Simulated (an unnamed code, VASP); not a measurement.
## Sn2Sb3: VASP beside the unnamed code

```
Sn Sb
1.0
     3.51984    2.03218    6.40663
    -3.51984    2.03218    6.40663
     0.00000   -4.06436    6.40663
Sn Sb
4 6
Direct
  0.85218 0.85218 0.85218
  0.64782 0.64782 0.64782
  0.14782 0.14782 0.14782
  0.35218 0.35218 0.35218
  0.05625 0.44375 0.75000
  0.75000 0.05625 0.44375
  0.44375 0.75000 0.05625
  0.94375 0.55625 0.25000
  0.25000 0.94375 0.55625
  0.55625 0.25000 0.94375
```

Alike in both runs: task single point; functional PBE; k mesh 3 × 3 × 3; occupations gaussian, width 0.1 eV; no spin polarisation.

|  | VASP | unnamed code |
| --- | --- | --- |
| version | VASP 6.6.1 | unnamed code |
| potentials or method | VASP PAW PBE potentials, release 64 (Sn_d, Sb) | scalar-relativistic, plane waves, PAW |
| plane-wave cutoff (eV) | 520 | 420 |
| valence electrons in the cell | 86 | 146 |

|  | VASP | unnamed code | unnamed code less VASP |
| --- | --- | --- | --- |
| gap on the k mesh at the Fermi level (eV) | none | none | - |
| pressure (GPa) | 13.4 | 13.4 | -0.01 |
| traceless stress, the component that is largest in VASP (GPa) | -0.92 | -0.93 | -0.002 |
| rms of the force components (eV/Å) | 0.249 | 0.245 | -0.0032 |

Atom by atom the forces differ by 0.003 eV/Å (rms over components). A gap of «none» marks a metal or a gap that the smearing closes. With one functional, cell and mesh, what is left measures potentials, basis and numerics. VASP's potentials hold 86 valence electrons a cell and the unnamed code's 146, so a difference there can come from the potentials and not from the codes.

The k mesh is coarse, so the values compare programs but aren't converged. Spin-orbit coupling is off throughout.

Time and hardware:

- unnamed code: 4.7 s of wall time on 1 thread of an Intel Xeon 6975P-C (Granite Rapids), started by `dft run input.yaml --threads 1 --pin off --max-ram 2560MiB --backend cpu --events-out ev --progress --plain --runs-dir out`.

Each run was timed once on a shared host, so it is rough. A time includes anything else that the run computed. The unnamed code was a development build.
